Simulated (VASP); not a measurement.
# Fe (I4/mmm) in VASP: further runs, part 2 of 2

VASP 6.6.1. The steps go on from the part before.

## 3. Single point, PBE, collinear spin, ferromagnetic start

This run uses another cell than the first one, of 11.24 Å³/atom.

File INCAR:

```
PREC = Accurate ; ENCUT = 520
EDIFF = 1E-6 ; ISMEAR = 1
SIGMA = 0.1 ; LREAL = F
LASPH = T ; NELM = 150
ALGO = Normal ; ISIF = 2
LWAVE = F ; LCHARG = F
ISPIN = 2 ; MAGMOM = 2.4 2.4
LORBIT = 11 ; LMAXMIX = 4
GGA = PE ; NBANDS = 19
```

File KPOINTS:

```
regular mesh
0
Gamma
  18 18 18
```

File POSCAR:

```
Fe
1.0
    2.8029069925      0.0000000000      0.0000000000
    0.0000000000      2.8029069925      0.0000000000
    0.0000000000      0.0000000000      2.8623625953
Fe
2
Direct
    0.0000000000      0.0000000000      0.0000000000
    0.5000000000      0.5000000000      0.5000000000
```

Potentials or basis: VASP PAW PBE potentials, release 64 (Fe).

On the command line:

```
cat potpaw_PBE.64/Fe/POTCAR > POTCAR
mpirun -np 1 vasp_std > vasp.out
```

OUTCAR:

```text
PREC = Accurate
   ENCUT = 520
   EDIFF = 1E-6
   ISMEAR = 1
   LREAL = F
   LASPH = T
   NELM = 150
   ISIF = 2
   ISPIN = 2
   LORBIT = 11
   GGA = PE

 ion  position               nearest neighbor table
   1  0.000  0.000  0.000-   2 2.44   2 2.44   2 2.44   2 2.44   2 2.44   2 2.44   2 2.44   2 2.44

   2  0.500  0.500  0.500-   1 2.44   1 2.44   1 2.44   1 2.44   1 2.44   1 2.44   1 2.44   1 2.44

  LATTYP: Found a simple tetragonal cell.
 ALAT       =     2.8029069925
 C/A-ratio  =     1.0212121212

  Lattice vectors:

 A1 = (   2.8029069925,   0.0000000000,   0.0000000000)
 A2 = (   0.0000000000,   2.8029069925,   0.0000000000)
 A3 = (   0.0000000000,   0.0000000000,   2.8623625953)

Analysis of symmetry for initial positions (statically):
=====================================================================
 Subroutine PRICEL returns following result:

  LATTYP: Found a body centered tetragonal cell.
 ALAT       =     2.8029069925
 C/A-ratio  =     1.0212121212
[... 12 lines left out ...]
 Subroutine GETGRP returns: Found 16 space group operations
 (whereof 16 operations were pure point group operations)
 out of a pool of 16 trial point group operations.

The static configuration has the point symmetry D_4h.

Analysis of symmetry for dynamics (positions and initial velocities):
=====================================================================
 Subroutine PRICEL returns following result:

  LATTYP: Found a body centered tetragonal cell.
 ALAT       =     2.8029069925
 C/A-ratio  =     1.0212121212
[... 12 lines left out ...]
 Subroutine GETGRP returns: Found 16 space group operations
 (whereof 16 operations were pure point group operations)
 out of a pool of 16 trial point group operations.

The dynamic configuration has the point symmetry D_4h.

Analysis of structural, dynamic, and magnetic symmetry:
=====================================================================
 Subroutine PRICEL returns following result:

  LATTYP: Found a body centered tetragonal cell.
 ALAT       =     2.8029069925
 C/A-ratio  =     1.0212121212
[... 12 lines left out ...]
 Subroutine GETGRP returns: Found 16 space group operations
 (whereof 16 operations were pure point group operations)
 out of a pool of 16 trial point group operations.

The overall configuration has the point symmetry D_4h.

 Subroutine INISYM returns: Found 16 space group operations
 (whereof 16 operations are pure point group operations),
 and found     2 'primitive' translations

----------------------------------------------------------------------------------------

                                     Primitive cell

  volume of cell :      11.2438

  direct lattice vectors                    reciprocal lattice vectors
    -1.401453496 -1.401453496 -1.431181298     0.000000000 -0.356772452 -0.349361748
     1.401453496  1.401453496 -1.431181298     0.356772452  0.000000000 -0.349361748
     1.401453496 -1.401453496  1.431181298     0.356772452 -0.356772452  0.000000000

  length of vectors
     2.444672516  2.444672516  2.444672516     0.499339778  0.499339778  0.504552440

  position of ions in fractional coordinates (direct lattice)
     0.000000000  0.000000000  0.000000000

  ion indices of the primitive-cell ions
   primitive index   ion index
                 1           1

----------------------------------------------------------------------------------------
[... 60 lines left out ...]
 SYSTEM =  unknown system
   PREC   = accura    normal or accurate (medium, high low for compatibility)
   ISTART =      0    job   : 0-new  1-cont  2-samecut
   ICHARG =      2    charge: 1-file 2-atom 10-const
   ISPIN  =      2    spin polarized calculation?
   LNONCOLLINEAR =      F non collinear calculations
   LSORBIT =      F    spin-orbit coupling
   LASPH  =      T    aspherical Exc in radial PAW
   ENCUT  =  520.0 eV  38.22 Ry    6.18 a.u.   5.21  5.21  5.32*2*pi/ulx,y,z
   NELM   =    150;   NELMIN=  2; NELMDL= -5     # of ELM steps
   EDIFF  = 0.1E-05   stopping-criterion for ELM
   LREAL  =      F    real-space projection
   EDIFFG = 0.1E-04   stopping-criterion for IOM
   NSW    =      0    number of steps for IOM
   IBRION =     -1    ionic relax: 0-MD 1-quasi-New 2-CG
   NFREE  =      0    steps in history (QN), initial steepest desc. (CG)
   ISIF   =      2    stress and relaxation
   ISYM   =      2    0-nonsym 1-usesym 2-fastsym
   POTIM  = 0.5000    time-step for ionic-motion
   TEBEG  =    0.0;   TEEND  =   0.0 temperature during run
   PSTRESS=    0.0 pullay stress
   NELECT =      16.0000    total number of electrons
   NUPDOWN=      -1.0000    fix difference up-down
   EMIN   =  10.00;   EMAX   =-10.00  energy-range for DOS
   EFERMI =   0.00;   METHOD = LEGACY
   ISMEAR =     1;   SIGMA  =   0.10  broadening in eV -4-tet -1-fermi 0-gaus
   EFERMI_NEDOS =   21; number of points for ismear=-14 and -15
   IALGO  =     38    algorithm
   IMIX   =      4    mixing-type and parameters
     AMIX     =   0.40;   BMIX     =  1.00
     AMIX_MAG =   1.60;   BMIX_MAG =  1.00
  volume/ion in A,a.u.               =      11.24        75.88
  Fermi-wavevector in a.u.,A,eV,Ry     =   1.461507  2.761847 29.062070  2.136002
  Thomas-Fermi vector in A             =   2.577830
   LORBIT       =     11    0 simple, 1 ext, 2 COOP (PROOUT), +10 PAW based schemes
   GGA     = PE    functional components
   LHFCALC =     F    Hartree Fock is set to
   AEXX    =    0.0000 exact exchange contribution
   IVDW    =     0    specifies the selected vdW correction
   LEPSILON=     F    determine dielectric tensor
   LRPA    =     F    only Hartree local field effects (RPA)
 spin polarized calculation
 Methfessel and Paxton  Order N= 1 SIGMA  =   0.10
  energy-cutoff  :      520.00
  volume of cell :       22.49
 maximum number of plane-waves:       632
 NGX is ok and might be reduce to    24

 number of electron      16.0000008 magnetization       4.3477392

 Free energy of the ion-electron system (eV)
  ---------------------------------------------------
  ext. energy  EPLUGINS =         0.00000000
  ---------------------------------------------------
  free energy    TOTEN  =       -16.48176937 eV

  energy without entropy =      -16.48175803  energy(sigma->0) =      -16.48176559

 E-fermi :   5.9264     XC(G=0): -13.1763

 val. band max:        5.9255080867   @ k =   0.5000   0.2778   0.0000
 cond. band min:       5.9277552922   @ k =   0.3333   0.1667   0.0556
 fundamental gap:      0.0022472055
 Fermi energy:         5.9263730823

 spin component 1

 k-point     1 :       0.0000    0.0000    0.0000
  band No.  band energies     occupation
      1      -2.5649      1.00000
      2       0.9935      1.00000
      3       1.0453      1.00000
      4       3.5733      1.00000
      5       3.5733      1.00000
      6       3.6826      1.00000
[... 517 lines left out ...]
     18      26.7122      0.00000
     19      26.9052      0.00000

 [... further k-points ...]

 spin component 2

 k-point     1 :       0.0000    0.0000    0.0000
  band No.  band energies     occupation
      1      -2.3927      1.00000
      2       2.8066      1.00000
      3       2.8594      1.00000
      4       5.4435      1.00000
      5       5.4435      1.00000
      6       5.6040      1.00003
[... 517 lines left out ...]
     18      27.0356      0.00000
     19      27.4398      0.00000

 [... further k-points ...]
[... 5 lines left out ...]
  --------------------------------------------------------------------------------------
  -------------------------------------------------------------------------------------
  Total        0.3977258      0.3977258     -0.0120583      0.0000000     -0.0000000     -0.0000000
  in kB       28.3368979     28.3368979     -0.8591205      0.0000000     -0.0000000     -0.0000000
  external PRESSURE =      18.6048918 kB  Pullay stress =       0.0000000 kB

 VOLUME and BASIS-vectors are now :
 -----------------------------------------------------------------------------
  energy-cutoff  :      520.00
  volume of cell :       22.49
      direct lattice vectors                 reciprocal lattice vectors
     2.802906993  0.000000000  0.000000000     0.356772452  0.000000000  0.000000000
     0.000000000  2.802906993  0.000000000     0.000000000  0.356772452  0.000000000
     0.000000000  0.000000000  2.862362595     0.000000000  0.000000000  0.349361748

 POSITION                                       TOTAL-FORCE (eV/Angst)
 -----------------------------------------------------------------------------------
      0.00000      0.00000      0.00000        -0.000000     -0.000000     -0.000000
      1.40145      1.40145      1.43118         0.000000      0.000000      0.000000
 -----------------------------------------------------------------------------------
    total drift:                                0.000000      0.000000     -0.000000

  FREE ENERGIE OF THE ION-ELECTRON SYSTEM (eV)
  ---------------------------------------------------
  free  energy   TOTEN  =       -16.4817693746 eV

  energy  without entropy=      -16.4817580349  energy(sigma->0) =      -16.48176559

 total charge

# of ion       s       p       d       tot
------------------------------------------
    1        0.492   0.551   6.246   7.289
    2        0.492   0.551   6.246   7.289
--------------------------------------------------
tot          0.984   1.103  12.492  14.579

 magnetization (x)

# of ion       s       p       d       tot
------------------------------------------
    1       -0.013  -0.055   2.236   2.168
    2       -0.013  -0.055   2.236   2.168
--------------------------------------------------
tot         -0.026  -0.109   4.472   4.337
```

OSZICAR:

```text
N       E                     dE             d eps       ncg     rms          rms(c)
DAV:   1     0.757336081597E+02    0.75734E+02   -0.72658E+03 45448   0.107E+03
DAV:   2    -0.150899842467E+02   -0.90824E+02   -0.80155E+02 42052   0.202E+02
DAV:   3    -0.184822687377E+02   -0.33923E+01   -0.32602E+01 45888   0.499E+01
DAV:   4    -0.185096773233E+02   -0.27409E-01   -0.27394E-01 46701   0.420E+00
DAV:   5    -0.185099807764E+02   -0.30345E-03   -0.30345E-03 46582   0.414E-01    0.162E+01
DAV:   6    -0.166195357972E+02    0.18904E+01   -0.72486E+00 45720   0.545E+01    0.765E+00
DAV:   7    -0.165079287730E+02    0.11161E+00   -0.67065E-01 48334   0.146E+01    0.474E+00
DAV:   8    -0.164963538480E+02    0.11575E-01   -0.13885E-02 49944   0.894E-01    0.202E+00
DAV:   9    -0.164816823274E+02    0.14672E-01   -0.46934E-03 56341   0.614E-01    0.491E-01
DAV:  10    -0.164817443993E+02   -0.62072E-04   -0.13363E-03 49171   0.419E-01    0.161E-01
DAV:  11    -0.164817642537E+02   -0.19854E-04   -0.16329E-04 50630   0.189E-01    0.495E-02
DAV:  12    -0.164817685070E+02   -0.42533E-05   -0.14476E-05 46201   0.446E-02    0.134E-02
DAV:  13    -0.164817693746E+02   -0.86762E-06   -0.84087E-07 35945   0.899E-03
   1 F= -.16481769E+02 E0= -.16481766E+02  d E =-.113397E-04  mag=     4.3468
```

It took 4.9 min on 1 thread of Intel Xeon 8481C, shared host; peak memory 0.42 GiB.

What came out:

```
Free energy                                           : -16.4818 eV
Pressure                                              : 1.9 GPa
Net moment                                            : 4.35 μB per cell
Site moments                                          : Fe +2.17 μB
Valence electrons inside the program's atomic spheres : Fe 7.29
```
